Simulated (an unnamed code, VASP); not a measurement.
One calculation of VN, two programs

```
V N
1.0
     0.00000    2.10270    2.10270
     2.10270    0.00000    2.10270
     2.10270    2.10270    0.00000
V N
1 1
Direct
  0.00000 0.00000 0.00000
  0.50000 0.50000 0.50000
```

Alike in both runs: functional PBE; k mesh 7 × 7 × 7; collinear spin; Hubbard terms V d U = 1.92 eV.

The unnamed code relaxed the structure, and its values are those at the end. VASP's run is a single point on that final structure, the one shown.

```csv
,VASP,unnamed code
version,VASP 6.6.1,unnamed code
potentials or method,"VASP PAW PBE potentials, release 64 (V_sv, N), cutoff 600 eV",PAW plane waves
occupations,"fermi-dirac, width 0.1 eV",fermi-dirac
valence electrons in the cell,18,18
```

|  | VASP | unnamed code | unnamed code less VASP |
| --- | --- | --- | --- |
| gap on the k mesh at the Fermi level (eV) | none | none | - |
| pressure (GPa) | -2.0 | 0.0 | +2.04 |
| net moment per atom (μB) | 0.71 | 0.84 | +0.134 |
| size of the moment on the site where the two differ most (μB) | 0.05 | 0.07 | +0.016 |

The net moments are unlike, so the other rows may belong to different states. Site moments also hang on the region over which each program counts them. The programs project onto different local orbitals, so the same U acts differently, and such runs can settle in different states. A gap of «none» marks a metal or a gap that the smearing closes. The unnamed code's warnings: end state compared, filled band counts differ across k points.

The k mesh is coarse, so the values compare programs but aren't converged.

Run times:

|  | unnamed code | VASP |
| --- | --- | --- |
| wall time | 22 s | not given |
| run on | 1 thread | 1 core |
| processor | Intel Xeon Platinum 8559C (Emerald Rapids) | Intel Xeon Platinum 8175M (Skylake/Cascade Lake) |
| launch command | `dft run input.yaml --threads 1 --pin off --max-ram 2560MiB --backend cpu --events-out ev --progress --plain --runs-dir out` | `mpirun -np 1 vasp_std > vasp.out` |

Each time is that of a single run on a host shared with other jobs, which can slow it. The unnamed code's time covers its whole relaxation, of 9 steps. The unnamed code was a development build.
